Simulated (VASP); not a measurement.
# Mg23GaO24 (a cell with a defect) in VASP: further runs

Runs on Mg23GaO24 (a cell with a defect). Level: PBE. Tasks: single point.

Program: VASP 6.6.1. These are calculated values, not measurements. Logs are shortened: lines on timing, memory, paths and dates and some standing lists are left out, and cuts for length are marked.

## 1. The cell of the first run

The cell holds a defect, 48 atoms: a = 7.343 Å, b = 7.343 Å, c = 11.263 Å, α = 102.18°, β = 102.18°, γ = 110.64°.

## 2. Single point, PBE, collinear spin

File INCAR:

```
SYSTEM = Mg23GaO24
PREC = Accurate
ENCUT = 520
EDIFF = 1E-6
ISMEAR = 0
SIGMA = 0.05
LREAL = Auto
LASPH = .True.
NELM = 150
ALGO = Normal
ISIF = 2
LWAVE = .False.
LCHARG = .False.
ISPIN = 2
MAGMOM = 0.5 0 0 0 0 0 0 0 0 0 0 0 0 0 0 0 0 0 0 0 0 0 0 0 0.5 0.5 0 0 0 0 0 0 0 0 0 0 0.5 0 0 0.5 0 0 0 0 0 0 0.5 0
LORBIT = 11
GGA = PE
NBANDS = 136
LUSENCCL = .False.
```

File KPOINTS:

```
regular mesh
0
Gamma
  2 2 2
  0 0 0
```

File POSCAR:

```
Mg23GaO24
1.0
    5.2295670000     -3.0192920000     -4.1780410000
   -5.2295670000      3.0192920000     -4.1780410000
    5.2295670000      9.0578750000      4.1780400000
Ga Mg O
1 23 24
Direct
    0.7921644390      0.6247892898      0.1667805655
    0.2926566652      0.1242817372      0.1667811930
    0.6264854263      0.9588655526      0.3352288359
    0.1265643427      0.4569420878      0.3333900821
    0.4583625445      0.2925192017      0.5007556829
    0.9577191300      0.7937861254      0.5013867838
    0.2910690756      0.6254474275      0.6663899995
    0.7914200323      0.1257975815      0.6670932002
    0.1243663625      0.9585643432      0.8327966992
    0.6230885847      0.4591935590      0.8321619019
    0.9599025348      0.2903253263      0.0001073424
    0.4579843577      0.7904089063     -0.0017366653
    0.8765369074      0.0449069900      0.1667454284
    0.3719699095      0.5403232833      0.1667446855
    0.7074377097      0.3727000836      0.3349462381
    0.2123833936      0.8776301012      0.3349531923
    0.5418622608      0.7087228978      0.5006959718
    0.0420960872      0.2089580912      0.5006984194
    0.3751953044      0.0417089488      0.6667803948
    0.8751977964      0.5417116667      0.6667827646
    0.2078920088      0.3747944803      0.8327974531
    0.7081299272      0.8750307015      0.8327973919
    0.0441857727      0.7094777728     -0.0014000993
    0.5392479319      0.2045481774     -0.0013900901
    0.0393240611      0.8720377961      0.1667757559
    0.5448866556      0.3776044563      0.1667812355
    0.8746837161      0.2081035971      0.3325938126
    0.3746146119      0.7080251662      0.3325957228
    0.7090043281      0.5418086891      0.4992741849
    0.2075865703      0.0403921500      0.4992746688
    0.5416945970      0.8751730663      0.6667413995
    0.0416950395      0.3751754726      0.6667449839
    0.3764859431      0.2093274763      0.8342756229
    0.8750743412      0.7079138901      0.8342776077
    0.2087436980      0.5421988342      0.0009026088
    0.7088262384      0.0422820335      0.0009057406
    0.6294695413      0.7873660357      0.1667385694
    0.1268687798      0.2900144826      0.1667439233
    0.4579593000      0.1246736468      0.3324994179
    0.9543174278      0.6245338001      0.3287506255
    0.2913169604      0.4583296949      0.4995168269
    0.7913204160      0.9590853949      0.5002815820
    0.1245122329      0.7923883982      0.6667749912
    0.6245180530      0.2923934474      0.6667875644
    0.9585278711      0.1255795842      0.8339815074
    0.4577723532      0.6255666385      0.8332145144
    0.7923069863      0.4625744035      0.0047936752
    0.2922291128      0.9589826382      0.0010481166
```

Potentials or basis: VASP PAW PBE potentials, release 64 (Ga_d, Mg, O).

The run is started by

```bash
cat potpaw_PBE.64/Ga_d/POTCAR potpaw_PBE.64/Mg/POTCAR potpaw_PBE.64/O/POTCAR > POTCAR
mpirun -np 1 vasp_std > vasp.out
```

OUTCAR:

```text
SYSTEM = Mg23GaO24
   PREC = Accurate
   ENCUT = 520
   EDIFF = 1E-6
   ISMEAR = 0
   LREAL = Auto
   LASPH = .True.
   NELM = 150
   ISIF = 2
   ISPIN = 2
   LORBIT = 11
   GGA = PE

 ion  position               nearest neighbor table
   1  0.792  0.625  0.167-  47 1.96  40 1.96  37 1.96  25 2.07  26 2.07  13 2.92  14 2.92  23 2.93
                            16 2.93  24 2.93  15 2.93
   2  0.293  0.124  0.167-  39 2.00  48 2.00  38 2.00  26 2.11  25 2.11  24 2.89  15 2.89  23 2.90
                            16 2.90  14 2.90  13 2.90   4 3.48  11 3.48   3 3.49  12 3.49   5 3.49
   3  0.626  0.959  0.335-  42 1.99  39 2.02  37 2.05  27 2.09  28 2.09  16 2.88  15 2.88  17 2.89
                            18 2.89  13 2.92  14 2.92   6 3.46   8 3.47   5 3.49   2 3.49  12 3.52
   4  0.127  0.457  0.333-  41 2.00  38 2.01  40 2.05  27 2.09  28 2.09  13 2.88  14 2.88  18 2.90
                            17 2.90  16 2.92  15 2.92   5 3.47   2 3.48   7 3.48  11 3.49   6 3.52
   5  0.458  0.293  0.501-  44 2.01  41 2.01  39 2.03  29 2.09  30 2.10  16 2.89  15 2.89  17 2.90
                            18 2.90  19 2.90  20 2.90  10 3.47   4 3.47   7 3.48   8 3.48   3 3.49
   6  0.958  0.794  0.501-  42 2.00  43 2.01  40 2.06  29 2.08  30 2.08  17 2.89  18 2.89  20 2.90
                            19 2.90  15 2.92  16 2.92   3 3.46   9 3.47   8 3.47   7 3.49   4 3.52
   7  0.291  0.625  0.666-  43 2.01  46 2.01  41 2.02  31 2.09  32 2.09  17 2.90  19 2.90  18 2.90
                            20 2.90  21 2.90  22 2.90  12 3.47  10 3.47   5 3.48   4 3.48   9 3.48
   8  0.791  0.126  0.667-  44 2.01  42 2.01  45 2.02  31 2.09  32 2.09  22 2.90  21 2.90  19 2.90
                            20 2.90  18 2.90  17 2.90   3 3.47   6 3.47   9 3.48  11 3.48   5 3.48
   9  0.124  0.959  0.833-  43 2.01  45 2.01  48 2.03  33 2.09  34 2.10  24 2.89  23 2.89  21 2.90
[... 53 lines left out ...]
  47  0.792  0.463  0.005-   1 1.96  11 2.05  10 2.06  24 2.11  23 2.11
  48  0.292  0.959  0.001-   2 2.00  12 2.02   9 2.03  24 2.07  23 2.07

  LATTYP: Found a face centered orthorhombic cell.
 ALAT       =     8.3560820000
 B/A-ratio  =     1.4453146517
 C/A-ratio  =     2.5033582376

  Lattice vectors:

 A1 = (   0.0000000000,  12.0771670000,  -0.0000010000)
 A2 = (   5.2295670000,   9.0578750000,  -4.1780420000)
 A3 = (  -5.2295670000,   3.0192920000,  -4.1780410000)

Analysis of symmetry for initial positions (statically):
=====================================================================
 Subroutine PRICEL returns:
 Original cell was already a primitive cell.

 Routine SETGRP: Setting up the symmetry group for a
 face centered orthorhombic supercell.

 Subroutine GETGRP returns: Found  1 space group operations
 (whereof  1 operations were pure point group operations)
 out of a pool of  8 trial point group operations.

The static configuration has the point symmetry C_1 .

Analysis of symmetry for dynamics (positions and initial velocities):
=====================================================================
 Subroutine PRICEL returns:
 Original cell was already a primitive cell.

 Routine SETGRP: Setting up the symmetry group for a
 face centered orthorhombic supercell.

 Subroutine GETGRP returns: Found  1 space group operations
 (whereof  1 operations were pure point group operations)
 out of a pool of  8 trial point group operations.

The dynamic configuration has the point symmetry C_1 .

Analysis of structural, dynamic, and magnetic symmetry:
=====================================================================
 Subroutine PRICEL returns:
 Original cell was already a primitive cell.

 Routine SETGRP: Setting up the symmetry group for a
 face centered orthorhombic supercell.

 Subroutine GETGRP returns: Found  1 space group operations
 (whereof  1 operations were pure point group operations)
 out of a pool of  8 trial point group operations.

The overall configuration has the point symmetry C_1 .

 Subroutine INISYM returns: Found  1 space group operations
 (whereof  1 operations are pure point group operations),
 and found     1 'primitive' translations

----------------------------------------------------------------------------------------

                                     Primitive cell

  volume of cell :     527.7564

  direct lattice vectors                    reciprocal lattice vectors
[... 154 lines left out ...]
   ISTART =      0    job   : 0-new  1-cont  2-samecut
   ICHARG =      2    charge: 1-file 2-atom 10-const
   ISPIN  =      2    spin polarized calculation?
   LNONCOLLINEAR =      F non collinear calculations
   LSORBIT =      F    spin-orbit coupling
   LASPH  =      T    aspherical Exc in radial PAW
   ENCUT  =  520.0 eV  38.22 Ry    6.18 a.u.  13.65 13.65 20.94*2*pi/ulx,y,z
   NELM   =    150;   NELMIN=  2; NELMDL= -5     # of ELM steps
   EDIFF  = 0.1E-05   stopping-criterion for ELM
   LREAL  =      T    real-space projection
   EDIFFG = 0.1E-04   stopping-criterion for IOM
   NSW    =      0    number of steps for IOM
   IBRION =     -1    ionic relax: 0-MD 1-quasi-New 2-CG
   NFREE  =      0    steps in history (QN), initial steepest desc. (CG)
   ISIF   =      2    stress and relaxation
   ISYM   =      2    0-nonsym 1-usesym 2-fastsym
   POTIM  = 0.5000    time-step for ionic-motion
   TEBEG  =    0.0;   TEEND  =   0.0 temperature during run
   PSTRESS=    0.0 pullay stress
   NELECT =     203.0000    total number of electrons
   NUPDOWN=      -1.0000    fix difference up-down
   EMIN   =  10.00;   EMAX   =-10.00  energy-range for DOS
   EFERMI =   0.00;   METHOD = LEGACY
   ISMEAR =     0;   SIGMA  =   0.05  broadening in eV -4-tet -1-fermi 0-gaus
   EFERMI_NEDOS =   21; number of points for ismear=-14 and -15
   IALGO  =     38    algorithm
   IMIX   =      4    mixing-type and parameters
     AMIX     =   0.40;   BMIX     =  1.00
     AMIX_MAG =   1.60;   BMIX_MAG =  1.00
  volume/ion in A,a.u.               =      10.99        74.20
  Fermi-wavevector in a.u.,A,eV,Ry     =   1.190590  2.249889 19.286330  1.417505
  Thomas-Fermi vector in A             =   2.326671
   LORBIT       =     11    0 simple, 1 ext, 2 COOP (PROOUT), +10 PAW based schemes
   GGA     = PE    functional components
   LHFCALC =     F    Hartree Fock is set to
   AEXX    =    0.0000 exact exchange contribution
   IVDW    =     0    specifies the selected vdW correction
   LEPSILON=     F    determine dielectric tensor
   LRPA    =     F    only Hartree local field effects (RPA)
 spin polarized calculation
 Gauss-broadening in eV      SIGMA  =   0.05
  energy-cutoff  :      520.00
  volume of cell :      527.76
 maximum number of plane-waves:     14248
 NGX is ok and might be reduce to    56

 number of electron     202.9999971 magnetization       0.1692476

 Free energy of the ion-electron system (eV)
  ---------------------------------------------------
  ext. energy  EPLUGINS =         0.00000000
  ---------------------------------------------------
  free energy    TOTEN  =      -281.38341997 eV

  energy without entropy =     -281.37389438  energy(sigma->0) =     -281.37865718

 E-fermi :   6.4910     XC(G=0): -10.1746

 val. band max:        6.3529076209   @ k =   0.0000   0.0000   0.5000
 cond. band min:       6.4980754358   @ k =   0.0000   0.5000   0.0000
 fundamental gap:      0.1451678149
 Fermi energy:         6.4910061156

 spin component 1

 k-point     1 :       0.0000    0.0000    0.0000
  band No.  band energies     occupation
      1     -15.2746      1.00000
      2     -14.8030      1.00000
      3     -14.7545      1.00000
      4     -14.5556      1.00000
      5     -14.4853      1.00000
      6     -14.4465      1.00000
[... 917 lines left out ...]
    112       9.1497      0.00000
    113       9.1801      0.00000
 Fermi energy:         6.4910061156

 spin component 2

 k-point     1 :       0.0000    0.0000    0.0000
  band No.  band energies     occupation
      1     -15.2615      1.00000
      2     -14.7916      1.00000
      3     -14.7412      1.00000
      4     -14.5524      1.00000
      5     -14.4737      1.00000
      6     -14.4333      1.00000
[... 917 lines left out ...]
    112       9.1654      0.00000
    113       9.1955      0.00000
 [bands above 113 left out]

------------------------ aborting loop because EDIFF is reached ----------------------------------------

  FORCE on cell =-STRESS in cart. coord.  units (eV):
  Direction    XX          YY          ZZ          XY          YZ          ZX
  --------------------------------------------------------------------------------------
  -------------------------------------------------------------------------------------
  Total       16.5319360     16.8386750     19.9786342      0.2614724      0.0028471     -0.0019248
  in kB       50.1881053     51.1193121     60.6516865      0.7937852      0.0086433     -0.0058434
  external PRESSURE =      53.9863680 kB  Pullay stress =       0.0000000 kB

 VOLUME and BASIS-vectors are now :
 -----------------------------------------------------------------------------
  energy-cutoff  :      520.00
  volume of cell :      527.76
      direct lattice vectors                 reciprocal lattice vectors
     5.229567000 -3.019292000 -4.178041000     0.095610204 -0.000000010 -0.119673311
    -5.229567000  3.019292000 -4.178041000    -0.047805107  0.082800865 -0.119673311
     5.229567000  9.057875000  4.178040000     0.047805109  0.082800875  0.000000000

 POSITION                                       TOTAL-FORCE (eV/Angst)
 -----------------------------------------------------------------------------------
      1.74749      1.00532     -5.22327        -0.003265     -0.001063      0.001268
      1.75272      1.00231     -1.04517        -0.003184      0.002069     -0.000558
      0.01490      4.04001     -5.22306        -0.003369     -0.001947     -0.000063
      0.01575      4.01731     -1.04500        -0.005263     -0.000034      0.001493
      3.48602      4.03505     -1.04504        -0.001932     -0.002863     -0.000202
      3.47933      4.04654     -5.22305        -0.000975     -0.003892     -0.000608
[... 40 lines left out ...]
      1.74943     -0.95214     -5.22292         0.001502     -0.064175     -0.000656
     -3.48135      2.02262     -5.22323        -0.000464     -0.004695      0.002377
 -----------------------------------------------------------------------------------
    total drift:                               -0.007213      0.009406      0.005943

  FREE ENERGIE OF THE ION-ELECTRON SYSTEM (eV)
  ---------------------------------------------------
  free  energy   TOTEN  =      -281.3834199690 eV

  energy  without entropy=     -281.3738943818  energy(sigma->0) =     -281.37865718

 total charge

# of ion       s       p       d       tot
------------------------------------------
    1        0.748   0.703  10.196  11.647
    2        0.162   0.185   0.080   0.427
    3        0.160   0.183   0.079   0.422
    4        0.160   0.183   0.079   0.422
    5        0.160   0.184   0.080   0.424
    6        0.160   0.182   0.079   0.422
[... 40 lines left out ...]
   47        1.559   3.522   0.000   5.081
   48        1.548   3.558   0.000   5.107
--------------------------------------------------
tot         41.651  90.147  12.040 143.838

 magnetization (x)

# of ion       s       p       d       tot
------------------------------------------
    1        0.025   0.001  -0.000   0.026
    2       -0.000   0.001  -0.000   0.001
    3        0.001   0.000   0.000   0.001
    4        0.001   0.000   0.000   0.001
    5        0.000   0.000   0.000   0.000
    6        0.001   0.000   0.000   0.001
[... 40 lines left out ...]
   47        0.003   0.003   0.000   0.006
   48        0.000   0.002   0.000   0.002
--------------------------------------------------
tot          0.051   0.038   0.000   0.090
```

Run time: 8.5 min. Hardware: 1 × NVIDIA H100 80GB with 1 thread of AMD EPYC 7R13 (Zen 3), shared host; peak memory 2 GiB.

What came out:

- Free energy: -281.3834 eV
- Pressure: 5.4 GPa
- Largest force: 0.065 eV/Å
- Net moment: 0.17 μB per cell
- Site moments: Ga +0.03; Mg +0.00; O +0.01, +0.00 (each value once) μB
- Valence electrons inside the program's atomic spheres: Ga 11.65; Mg 0.43, 0.42 (each value once); O 5.09, 5.10, 5.11, 5.08 (each value once)

Forces in eV/Å, atoms in the order of the input:
```
Ga  -0.003 -0.001  0.001
Mg  -0.003  0.002 -0.001
Mg  -0.003 -0.002  0.000
Mg  -0.005  0.000  0.001
Mg  -0.002 -0.003  0.000
Mg  -0.001 -0.004 -0.001
Mg   0.000  0.001 -0.001
Mg  -0.001  0.000 -0.001
Mg   0.002  0.003  0.001
Mg   0.002  0.003  0.000
Mg  -0.002  0.004  0.000
Mg   0.000  0.005  0.000
Mg   0.005 -0.004  0.001
Mg   0.005 -0.003 -0.001
Mg  -0.002 -0.002 -0.001
Mg  -0.001 -0.003  0.000
Mg   0.001 -0.001 -0.001
Mg   0.000 -0.001  0.001
Mg   0.001 -0.001 -0.001
Mg   0.001 -0.001 -0.001
Mg   0.003  0.001  0.000
Mg   0.002  0.001  0.002
Mg   0.001  0.003  0.000
Mg   0.000  0.002 -0.002
O   -0.001  0.003 -0.057
O    0.001  0.000  0.061
O    0.000  0.003  0.000
O    0.000  0.003 -0.001
O    0.002  0.002  0.002
O    0.002  0.002 -0.001
O   -0.002  0.002 -0.001
O   -0.003  0.002 -0.001
O   -0.005 -0.003  0.004
O   -0.003 -0.003 -0.002
O   -0.001 -0.003 -0.001
O    0.000 -0.004  0.000
O   -0.056  0.034  0.000
O    0.002  0.001  0.002
O    0.006  0.000  0.000
O    0.056  0.031 -0.001
O    0.001  0.004  0.000
O    0.000  0.006  0.000
O    0.001 -0.003 -0.002
O    0.002 -0.001 -0.002
O    0.001 -0.004  0.001
O   -0.002 -0.004  0.002
O    0.002 -0.064 -0.001
O    0.000 -0.005  0.002
```

Caveat: the k points lie up to 0.48 Å⁻¹ apart.

## 3. Single point, PBE, collinear spin

File INCAR:

```
PREC = Accurate
ENCUT = 520
EDIFF = 1E-6
ISMEAR = 0
SIGMA = 0.05
LREAL = Auto
LASPH = T
NELM = 150
ALGO = Normal
ISIF = 2
LWAVE = F
LCHARG = F
ISPIN = 2
MAGMOM = 0.2 0 0 0 0 0 0 0 0 0 0 0 0 0 0 0 0 0 0 0 0 0 0 0 0.2 0.2 0 0 0 0 0 0 0 0 0 0 0.2 0 0 0.2 0 0 0 0 0 0 0.2 0
LORBIT = 11
GGA = PE
NBANDS = 136
LUSENCCL = F
```

File KPOINTS:

```
regular mesh
0
Gamma
  2 2 2
```

POSCAR is that of step 2.

Potentials or basis: VASP PAW PBE potentials, release 64 (Ga_d, Mg, O).

The run is started by

```bash
cat potpaw_PBE.64/Ga_d/POTCAR potpaw_PBE.64/Mg/POTCAR potpaw_PBE.64/O/POTCAR > POTCAR
mpirun -np 1 vasp_std > vasp.out
```

It took 8.6 min on 1 × NVIDIA H100 80GB with 1 thread of AMD EPYC 7R13 (Zen 3), shared host; peak memory 2 GiB.

Results (log left out):

```
Free energy                                           : -281.3834 eV
Pressure                                              : 5.4 GPa
Largest force                                         : 0.067 eV/Å
Net moment                                            : 0.18 μB per cell
Site moments                                          : Ga +0.03; Mg +0.00; O +0.01, +0.00 (each value once) μB
Valence electrons inside the program's atomic spheres : Ga 11.65; Mg 0.43, 0.42 (each value once); O 5.09, 5.10, 5.11, 5.08 (each value once)
```

Forces in eV/Å, atoms in the order of the input:
```
Ga  -0.003 -0.001  0.001
Mg  -0.003  0.002 -0.001
Mg  -0.003 -0.002  0.000
Mg  -0.005  0.000  0.001
Mg  -0.002 -0.003  0.000
Mg  -0.001 -0.004 -0.001
Mg   0.000  0.001 -0.001
Mg  -0.001  0.000 -0.001
Mg   0.002  0.003  0.001
Mg   0.002  0.003  0.000
Mg  -0.002  0.004  0.000
Mg   0.000  0.005  0.000
Mg   0.005 -0.004  0.001
Mg   0.005 -0.003 -0.001
Mg  -0.002 -0.002 -0.001
Mg  -0.001 -0.003  0.000
Mg   0.001 -0.001 -0.001
Mg   0.000 -0.001  0.001
Mg   0.001 -0.001 -0.001
Mg   0.001 -0.001 -0.001
Mg   0.003  0.001  0.000
Mg   0.002  0.001  0.002
Mg   0.001  0.003  0.000
Mg   0.000  0.002 -0.002
O   -0.001  0.003 -0.058
O    0.001  0.000  0.062
O    0.000  0.003  0.000
O    0.000  0.003 -0.001
O    0.002  0.002  0.002
O    0.002  0.002 -0.001
O   -0.002  0.002 -0.001
O   -0.003  0.002 -0.001
O   -0.005 -0.003  0.004
O   -0.003 -0.003 -0.002
O   -0.001 -0.003 -0.001
O    0.000 -0.004  0.000
O   -0.057  0.035  0.000
O    0.002  0.001  0.002
O    0.006  0.000  0.000
O    0.057  0.031 -0.001
O    0.001  0.004  0.000
O    0.000  0.006  0.000
O    0.001 -0.003 -0.002
O    0.002 -0.001 -0.002
O    0.001 -0.004  0.001
O   -0.002 -0.004  0.002
O    0.002 -0.066 -0.001
O    0.000 -0.005  0.002
```

Stress tensor (GPa, compression positive):
```
5.01 0.08 0.00
0.08 5.10 0.00
0.00 0.00 6.06
```

Levels at points of the mesh, in eV from the Fermi level:
Spin up:
| k point | band 97 | band 98 | band 99 | band 100 | band 101 | band 102 | band 103 | band 104 | band 105 | band 106 |
| --- | --- | --- | --- | --- | --- | --- | --- | --- | --- | --- |
| (0.00, 0.00, 0.00) | -5.04 | -5.04 | -5.02 | -4.92 | -4.42 | -1.28 | 0.97 | 1.30 | 1.96 | 2.27 |
| (0.50, 0.00, 0.00) | -4.87 | -4.86 | -4.85 | -4.78 | -4.78 | 0.01 | 0.53 | 1.12 | 1.26 | 1.97 |
| (0.00, 0.50, 0.50) | -4.87 | -4.86 | -4.85 | -4.78 | -4.78 | 0.01 | 0.53 | 1.12 | 1.26 | 1.97 |
| (0.00, 0.50, 0.00) | -4.87 | -4.86 | -4.85 | -4.78 | -4.78 | 0.01 | 0.53 | 1.12 | 1.26 | 1.97 |
| (0.50, 0.00, 0.50) | -4.87 | -4.86 | -4.85 | -4.78 | -4.78 | 0.01 | 0.53 | 1.12 | 1.26 | 1.97 |
| (0.50, 0.50, 0.00) | -4.85 | -4.85 | -4.84 | -4.81 | -4.80 | 0.30 | 0.89 | 1.49 | 1.96 | 2.08 |
| (0.00, 0.00, 0.50) | -5.04 | -5.02 | -5.02 | -4.74 | -4.49 | -0.66 | -0.15 | 1.75 | 2.18 | 2.42 |
| (0.50, 0.50, 0.50) | -4.88 | -4.77 | -4.77 | -4.76 | -4.76 | 0.43 | 1.22 | 1.36 | 1.46 | 1.72 |
Spin down:
```
           k point  band 98  band 99  band 100  band 101  band 102  band 103  band 104  band 105
(0.00, 0.00, 0.00)    -5.03    -5.02     -4.91     -4.42     -1.25      1.00      1.33      1.99
(0.50, 0.00, 0.00)    -4.85    -4.85     -4.78     -4.77      0.05      0.54      1.14      1.28
(0.00, 0.50, 0.50)    -4.85    -4.85     -4.78     -4.77      0.05      0.54      1.14      1.28
(0.00, 0.50, 0.00)    -4.85    -4.85     -4.78     -4.77      0.05      0.54      1.14      1.28
(0.50, 0.00, 0.50)    -4.85    -4.85     -4.78     -4.77      0.05      0.54      1.14      1.28
(0.50, 0.50, 0.00)    -4.85    -4.84     -4.81     -4.80      0.35      0.91      1.51      1.99
(0.00, 0.00, 0.50)    -5.02    -5.02     -4.74     -4.49     -0.63     -0.14      1.78      2.22
(0.50, 0.50, 0.50)    -4.77    -4.77     -4.76     -4.75      0.48      1.25      1.38      1.47
```

Caveat: the k points lie up to 0.48 Å⁻¹ apart.
